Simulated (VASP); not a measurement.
# ZrSi10N16 (a cell with a defect) in VASP: notebook, part 2 of 2

VASP 6.6.1. The steps go on from the part before.

## (4) Single point, PBE

The input, INCAR:

```
SYSTEM = ZrSi10N16
ALGO = Normal
EDIFF = 1E-6
ENCUT = 520
GGA = PE
GGA_COMPAT = .False.
ISIF = 2
ISMEAR = -1
LASPH = .True.
LCHARG = .False.
LREAL = .False.
LWAVE = .False.
NBANDS = 85
NELECT = 136.0
NELM = 120
PREC = Accurate
SIGMA = 0.01
```

The input, KPOINTS:

```
Automatic mesh
0
Gamma
  1 1 1
  0.25 0.25 0.25
```

The input, POSCAR:

```
ZrSi10N16
1.0
    7.6633883300      0.0000000000      0.0000000000
   -3.8316941700      6.6366889800      0.0000000000
    0.0000000000      0.0000000000      5.8522780000
Si Zr N
10 1 16
Direct
    0.2268198656      0.8332979015      0.3608772516
    0.8128125957      0.5726283108      0.1268678624
    0.1865116060      0.4073526736      0.3753929666
    0.5902429183      0.7586781624      0.3761519873
    0.7629743431      0.1660966791      0.1218716883
    0.2184137986      0.8348330043      0.8843961275
    0.8354837126      0.5923518507      0.6215104614
    0.1788634359      0.4215790447      0.8875043188
    0.5545841758      0.7028462557      0.8822374809
    0.7789861219      0.1595367815      0.6347858048
    0.4169145712      0.2559868340     -0.3460590902
    0.3324298112      0.6732277215      0.3734270655
    0.6819022870      0.3270997039      0.1141697301
    0.9677201965      0.6660248828      0.3702377091
    0.2799677512      0.9672083503      0.1227082856
    0.6839733283      0.7084268999      0.1346378282
    0.3542563223      0.3365440217      0.3732496987
    0.0322143138      0.3178609102      0.1305153310
    0.7050897725      0.0214760704      0.3798021898
    0.3185619461      0.6814797279      0.8709157357
    0.7107932701      0.3376730485      0.6181920955
    0.9600010185      0.6695856945      0.8772653999
    0.2677045933      0.9484212714      0.6229346931
    0.6743771410      0.6934355390      0.6214405741
    0.3947726620      0.4198876892      0.9018329273
    0.0420508504      0.3131695649      0.6345282982
    0.6999005541      0.0089427123      0.8769684215
```

Potentials or basis: VASP PAW PBE potentials, release 64 (Si, Zr_sv, N).

Started as:

```bash
$ cat potpaw_PBE.64/Si/POTCAR potpaw_PBE.64/Zr_sv/POTCAR potpaw_PBE.64/N/POTCAR > POTCAR
$ mpirun -np 1 vasp_std > vasp.out
```

OUTCAR:

```text
SYSTEM = ZrSi10N16
   EDIFF = 1E-6
   ENCUT = 520
   GGA = PE
   ISIF = 2
   ISMEAR = -1
   LASPH = .True.
   LREAL = .False.
   NELECT = 136.0
   NELM = 120
   PREC = Accurate

 ion  position               nearest neighbor table
   1  0.227  0.833  0.361-  15 1.66  23 1.72  14 1.74  12 1.78   6 2.79   7 3.03   6 3.06   2 3.10
                             4 3.11   3 3.12  11 3.29
   2  0.813  0.573  0.127-  13 1.63  16 1.76  14 1.76  22 1.77   7 2.90   5 2.94   7 2.96   9 2.99
                             6 3.08   4 3.08   1 3.10
   3  0.187  0.407  0.375-  17 1.63  18 1.76  12 1.77  26 1.80   8 2.86   4 2.91   8 3.00  11 3.03
                            10 3.12   1 3.12
   4  0.590  0.759  0.376-  16 1.71  12 1.74  24 1.75  19 1.75   3 2.91   9 2.91   9 2.99  10 3.06
                             2 3.08   5 3.10   7 3.10   1 3.11
   5  0.763  0.166  0.122-  13 1.64  27 1.78  19 1.79  18 1.79  10 2.85   2 2.94  10 3.01   4 3.10
                             8 3.10
   6  0.218  0.835  0.884-  15 1.65  20 1.70  23 1.71  22 1.74   1 2.79   7 3.00   8 3.03   1 3.06
                             2 3.08  11 3.10
   7  0.835  0.592  0.622-  21 1.69  14 1.71  22 1.71  24 1.76   2 2.90  11 2.95   2 2.96   6 3.00
[... 251 lines left out ...]
      2     -19.3494      2.00000
      3     -19.3083      2.00000
      4     -19.2200      2.00000
      5     -11.5570      2.00000
      6     -11.0754      2.00000
[... 487 lines left out ...]
     79      12.2274      0.00000
     80      12.3102      0.00000
 [bands above 80 left out]

------------------------ aborting loop because EDIFF is reached ----------------------------------------

  FORCE on cell =-STRESS in cart. coord.  units (eV):
  Direction    XX          YY          ZZ          XY          YZ          ZX
  --------------------------------------------------------------------------------------
  -------------------------------------------------------------------------------------
  Total       68.9551207     59.7137861     49.2641763     -0.8680561      1.3583033     -1.2419009
  in kB      371.1759755    321.4311364    265.1823173     -4.6726270      7.3115605     -6.6849825
  external PRESSURE =     319.2631431 kB  Pullay stress =       0.0000000 kB

 VOLUME and BASIS-vectors are now :
 -----------------------------------------------------------------------------
  energy-cutoff  :      520.00
  volume of cell :      297.64
      direct lattice vectors                 reciprocal lattice vectors
     7.663388330  0.000000000  0.000000000     0.130490582  0.075338772  0.000000000
    -3.831694170  6.636688980  0.000000000     0.000000000  0.150677545  0.000000000
     0.000000000  0.000000000  5.852278000     0.000000000  0.000000000  0.170873632

 POSITION                                       TOTAL-FORCE (eV/Angst)
 -----------------------------------------------------------------------------------
     -1.45473      5.53034      2.11195        -0.048304     -0.069442      0.065083
      4.03476      3.80036      0.74247        -0.004210     -0.004738     -0.043260
     -0.13154      2.70347      2.19690        -0.003422      0.024948     -0.042043
      1.61624      5.03511      2.20135         0.047141     -0.093186      0.006165
      5.21054      1.10233      0.71323         0.085556      0.063037     -0.083036
     -1.52504      5.54053      5.17573        -0.037464     -0.102301      0.026892
[... 19 lines left out ...]
     -0.87772      2.07841      3.71344        -0.030625     -0.112430      0.067535
      5.32934      0.05935      5.13226        -0.029908      0.033375      0.034993
 -----------------------------------------------------------------------------------
    total drift:                                0.000072     -0.000148     -0.000466

  FREE ENERGIE OF THE ION-ELECTRON SYSTEM (eV)
  ---------------------------------------------------
  free  energy   TOTEN  =      -189.2577625515 eV

  energy  without entropy=     -189.2577625515  energy(sigma->0) =     -189.25776255
```

OSZICAR:

```text
N       E                     dE             d eps       ncg     rms          rms(c)
DAV:   1     0.825322849467E+03    0.82532E+03   -0.69428E+04  1036   0.150E+03
DAV:   2    -0.163189842956E+03   -0.98851E+03   -0.96118E+03  1314   0.338E+02
DAV:   3    -0.228557778806E+03   -0.65368E+02   -0.64981E+02  1272   0.903E+01
DAV:   4    -0.231298825648E+03   -0.27410E+01   -0.27368E+01  1664   0.152E+01
DAV:   5    -0.231356414750E+03   -0.57589E-01   -0.57576E-01  1336   0.200E+00    0.529E+01
DAV:   6    -0.189378858338E+03    0.41978E+02   -0.17694E+02  1176   0.412E+01    0.212E+01
DAV:   7    -0.189467963606E+03   -0.89105E-01   -0.10816E+01  1328   0.112E+01    0.127E+01
DAV:   8    -0.189261672665E+03    0.20629E+00   -0.89895E-01  1224   0.350E+00    0.464E+00
DAV:   9    -0.189249548274E+03    0.12124E-01   -0.16846E-01  1328   0.184E+00    0.774E-01
DAV:  10    -0.189255108626E+03   -0.55604E-02   -0.49191E-02  1280   0.871E-01    0.511E-01
DAV:  11    -0.189256379254E+03   -0.12706E-02   -0.82240E-03  1296   0.396E-01    0.256E-01
DAV:  12    -0.189257480006E+03   -0.11008E-02   -0.23962E-03  1168   0.190E-01    0.855E-02
DAV:  13    -0.189257668596E+03   -0.18859E-03   -0.38285E-04  1336   0.732E-02    0.374E-02
DAV:  14    -0.189257731737E+03   -0.63142E-04   -0.78032E-05  1184   0.336E-02    0.156E-02
DAV:  15    -0.189257756774E+03   -0.25037E-04   -0.30692E-05  1216   0.202E-02    0.806E-03
DAV:  16    -0.189257761569E+03   -0.47944E-05   -0.72562E-06  1208   0.941E-03    0.485E-03
DAV:  17    -0.189257762551E+03   -0.98294E-06   -0.13244E-06   824   0.465E-03
   1 F= -.18925776E+03 E0= -.18925776E+03  d E =-.118795E-13
```

stdout:

```text
POSCAR found type information on POSCAR SiZrN
 POSCAR found :  3 types and      27 ions
 scaLAPACK will be used
 -----------------------------------------------------------------------------
|                                                                             |
|                                                                             |
|     You have a (more or less) 'large supercell' and for larger cells it     |
|     might be more efficient to use real-space projection operators.         |
|     Therefore, try LREAL= Auto in the INCAR file.                           |
|     Mind: For very accurate calculation, you might also keep the            |
|     reciprocal projection scheme (i.e. LREAL=.FALSE.).                      |
|                                                                             |
 -----------------------------------------------------------------------------

 LDA part: xc-table for (Slater+PW92), standard interpolation
 POSCAR, INCAR and KPOINTS ok, starting setup
 FFT: planning ... GRIDC
 FFT: planning ... GRID_SOFT
 FFT: planning ... GRID
 WAVECAR not read
 entering main loop
 the old and the new charge density differ
 old charge density:   132.00000 new  136.00000
    0.529E+01
```

Wall time 5.7 min (1 thread of Intel Xeon 8481C, shared host); peak memory 0.47 GiB.

What came out:

- Free energy: -189.2578 eV
- Largest force: 0.167 eV/Å

Forces in eV/Å, atoms in the order of the input:
```
Si  -0.048 -0.069  0.065
Si  -0.004 -0.005 -0.043
Si  -0.003  0.025 -0.042
Si   0.047 -0.093  0.006
Si   0.086  0.063 -0.083
Si  -0.037 -0.102  0.027
Si   0.032 -0.014 -0.002
Si  -0.081  0.017  0.018
Si   0.047 -0.049  0.029
Si   0.049  0.039  0.011
Zr  -0.125 -0.111 -0.002
N   -0.063 -0.015  0.014
N   -0.001  0.029 -0.050
N    0.065  0.047  0.001
N    0.038  0.046 -0.038
N   -0.024 -0.010  0.020
N    0.123  0.029 -0.062
N   -0.059 -0.056  0.007
N    0.013  0.102  0.047
N   -0.116 -0.032  0.070
N    0.045  0.044 -0.084
N    0.055  0.052 -0.006
N    0.006  0.025 -0.071
N   -0.023  0.012  0.033
N    0.041  0.107  0.032
N   -0.031 -0.112  0.068
N   -0.030  0.033  0.035
```

Caveat: the cell carries a net charge on a neutralising background, which shifts energy and pressure; the cell is charged against a uniform background, so pressure and absolute levels hang on convention.

## (5) Single point, PBE

The input, INCAR:

```
ALGO     = Normal         # electronic algorithm
EDIFF    = 1E-6           # SCF threshold, eV
ENCUT    = 520            # plane-wave cutoff, eV
GGA      = PE             # functional
GGA_COMPAT= F            
ISIF     = 2              # what is computed and relaxed
ISMEAR   = -1             # smearing method
LASPH    = T              # aspherical terms in the spheres
LCHARG   = F              # write CHGCAR
LREAL    = F              # projectors in reciprocal space
LWAVE    = F              # write WAVECAR
NBANDS   = 85             # bands
NELECT   = 136.0        
NELM     = 120            # most SCF steps
PREC     = Accurate       # precision mode
SIGMA    = 0.01           # smearing width, eV
```

KPOINTS is that of step 4.

The input, POSCAR:

```
ZrSi10N16
1.0
    7.6633883300      0.0000000000      0.0000000000
   -3.8316941700      6.6366889800      0.0000000000
    0.0000000000      0.0000000000      5.8522780000
Si Zr N
10 1 16
Direct
    0.2246909269      0.8310896228      0.3585127906
    0.8106836903      0.5704200554      0.1245034110
    0.1843827188      0.4051444593      0.3730284345
    0.5881140017      0.7564699291      0.3737875180
    0.7608453664      0.1638884986      0.1195073073
    0.2162848862      0.8326247531      0.8820317218
    0.8333546857      0.5901435965      0.6191460274
    0.1767344765      0.4193707879      0.8851398569
    0.5524552283      0.7006380665      0.8798731087
    0.7768571882      0.1573285673      0.6324213499
    0.4147856142      0.2537786496     -0.3484235232
    0.3303008199      0.6710194918      0.3710626825
    0.6797733767      0.3248914885      0.1118053174
    0.9655912882      0.6638166870      0.3678732463
    0.2778387282      0.9650000938      0.1203438059
    0.6818443169      0.7062186641      0.1322733205
    0.3521273429      0.3343357977      0.3708852950
    0.0300853299      0.3156527020      0.1281507923
    0.7029608566      0.0192678025      0.3774378075
    0.3164330033      0.6792715514      0.8685513286
    0.7086643525      0.3354648140      0.6158275655
    0.9578720774      0.6673774377      0.8749009546
    0.2655757286      0.9462131035      0.6205701512
    0.6722481795      0.6912273106      0.6190761167
    0.3926436825      0.4176795084      0.8994684486
    0.0399219372      0.3109613020      0.6321638311
    0.6977716524      0.0067345174      0.8746038794
```

Started as:

```bash
$ cat potpaw_PBE.64/Si/POTCAR potpaw_PBE.64/Zr_sv/POTCAR potpaw_PBE.64/N/POTCAR > POTCAR
$ mpirun -np 1 vasp_std > vasp.out
```

Wall time 4.4 min (1 thread of Intel Xeon (Emerald Rapids), shared host); peak memory 0.47 GiB.

It converged, with:

| Quantity | Value |
| --- | --- |
| Free energy | -189.2578 eV |
| Largest force | 0.167 eV/Å |

Forces in eV/Å, atoms in the order of the input:
```
Si  -0.048 -0.069  0.065
Si  -0.004 -0.005 -0.043
Si  -0.003  0.025 -0.042
Si   0.047 -0.093  0.006
Si   0.086  0.063 -0.083
Si  -0.037 -0.102  0.027
Si   0.032 -0.014 -0.002
Si  -0.081  0.017  0.018
Si   0.047 -0.049  0.029
Si   0.049  0.039  0.011
Zr  -0.125 -0.111 -0.002
N   -0.063 -0.015  0.014
N   -0.001  0.029 -0.050
N    0.065  0.047  0.001
N    0.038  0.046 -0.038
N   -0.024 -0.010  0.020
N    0.123  0.029 -0.062
N   -0.059 -0.057  0.007
N    0.013  0.103  0.047
N   -0.116 -0.032  0.070
N    0.045  0.044 -0.084
N    0.055  0.052 -0.006
N    0.006  0.025 -0.071
N   -0.023  0.012  0.034
N    0.041  0.107  0.032
N   -0.031 -0.112  0.067
N   -0.030  0.033  0.035
```

Levels at points of the mesh, in eV from the Fermi level:
```
           k point  band 65  band 66  band 67  band 68  band 69  band 70  band 71  band 72
(0.25, 0.25, 0.25)    -0.85    -0.80    -0.55    -0.35     3.29     3.55     4.06     4.21
```

Caveat: the cell carries a net charge on a neutralising background, which shifts energy and pressure; the cell is charged against a uniform background, so pressure and absolute levels hang on convention.
